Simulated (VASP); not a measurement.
Cd, 1 atom in the cell. It takes space group Fm-3m (No. 225, cubic). Conventional cell: a = 4.499 Å, b = 4.499 Å, c = 4.499 Å, α = 90.00°, β = 90.00°, γ = 90.00°. Cd (site symmetry m-3m) has 12 Cd at 3.18 Å within 4.2 Å. This isn't the form of Cd at room conditions, which is hcp.

* Program: VASP 6.6.1
* Task: electric field gradients
* Functional: PBE
* Potentials or basis: VASP PAW PBE potentials, release 64 (Cd)
* Cutoff: 520 eV
* k mesh: 14 × 14 × 14
* Occupations: fermi-dirac, width 0.03 eV
* Spin: no spin polarisation
* Dipole correction: no
* Further INCAR settings: ALGO = Normal; EDIFF = 1e-08; NBANDS = 12

Potentials or basis: VASP PAW PBE potentials, release 64 (Cd).

The run is started by

```sh
$ cat potpaw_PBE.64/Cd/POTCAR > POTCAR
$ mpirun -np 1 vasp_std > vasp.out
```

Hardware: 1 thread of AMD EPYC 7R13 (shared host).

Q: How long does it take, and how much memory?

A: Run time: 32 s on 1 thread of AMD EPYC 7R13 (shared host), peak memory 0.12 GiB. Counts: scf iterations 13, k points 104.
